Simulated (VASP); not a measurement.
Crystal: TlCl.

```xyz
2
Lattice="3.8340 0.0000 0.0000 0.0000 3.8340 0.0000 0.0000 0.0000 3.8340" Properties=species:S:1:pos:R:3 pbc="T T T"
Tl    0.0000    0.0000    0.0000
Cl    1.9170    1.9170    1.9170
```

| Property | Result |
| --- | --- |
| Program | VASP 6.6.1 |
| Task | relaxation of cell and atoms |
| Functional | PBEsol |
| Potentials or basis | VASP PAW PBE potentials, release 64 (Tl_d, Cl) |
| Cutoff | 500 eV |
| k mesh | 7 × 7 × 7 |
| Occupations | fermi-dirac, width 0.05 eV |
| Spin | no spin polarisation |

At the start: pressure -1.4 GPa; volume 28.18 Å³/atom.

Task: How do energy, volume and symmetry change on relaxing?

Result: Over 3 steps the energy falls by 6.9 meV/atom and the volume is 26.72 Å³/atom (-5.2 %); space group Pm-3m (No. 221, to 0.05 Å).

The path:
```
step  energy change (eV)  largest force (eV/Å)  pressure (GPa)  volume (Å³)
   1              0.0000                0.0000           -1.42        56.36
   2             -0.0123                0.0000           -0.51        54.35
   3             -0.0138                0.0000           -0.01        53.43
```

Final structure:
```
Tl Cl
1.0
     3.76650    0.00000    0.00000
     0.00000    3.76650    0.00000
     0.00000    0.00000    3.76650
Tl Cl
1 1
Direct
  0.00000 0.00000 0.00000
  0.50000 0.50000 0.50000
```

Caveat: the PAW data sets were made with another functional, which shifts forces and pressure a little.

Cost: the PBEsol cell relaxation behind this (2 atoms in its input) took 15 s (wall time) on one MPI rank of Intel Xeon 6975P-C (Granite Rapids). Launch command: `mpirun -np 1 vasp_std > vasp.out`. The host was shared with other jobs.
